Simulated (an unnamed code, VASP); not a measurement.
# One calculation of MoS2, two programs

```
Mo S
1.0
     3.20007    0.00000    0.00000
    -1.60004    2.77134    0.00000
     0.00000    0.00000   13.27869
Mo S
2 4
Direct
  0.33333 0.66667 0.25000
  0.66667 0.33333 0.75000
  0.33333 0.66667 0.62599
  0.66667 0.33333 0.12599
  0.33333 0.66667 0.87401
  0.66667 0.33333 0.37401
```

Alike in both runs: task single point; functional PBEsol; k mesh 12 × 12 × 4; no spin polarisation.

|  | VASP | unnamed code |
| --- | --- | --- |
| version | VASP 6.6.1 | unnamed code |
| potentials or method | VASP PAW PBE potentials, release 64 (Mo_sv, S) | scalar-relativistic, plane waves, PAW |
| plane-wave cutoff (eV) | 520 | 420 |
| occupations | methfessel-paxton of order 1, width 0.169 eV | cold, width 0.2 eV |
| valence electrons in the cell | 52 | 52 |

VASP gave:

| Quantity | Value |
| --- | --- |
| pressure (GPa) | -11.8 |
| traceless stress, the component that is largest in VASP (GPa) | -4.61 |
| rms of the force components (eV/Å) | 0.829 |

Which values does the unnamed code return?

Pressure (GPa): -11.8; traceless stress, the component that is largest in VASP (GPa): -4.56; rms of the force components (eV/Å): 0.829.

VASP's potentials were made for PBE, not for PBEsol. Atom by atom the forces differ by 0.000 eV/Å (rms over components).

Run times:

- unnamed code: 4.2 s of wall time on 2 threads of an AMD EPYC 7R43 (Zen 3), started by `dft run input.yaml --threads 2 --pin off --max-ram 4096MiB --backend cpu --events-out ev --progress --plain --runs-dir out`.

Each run was timed once on a shared host, so it is rough. A run may also have computed things that aren't shown. The unnamed code was a development build.
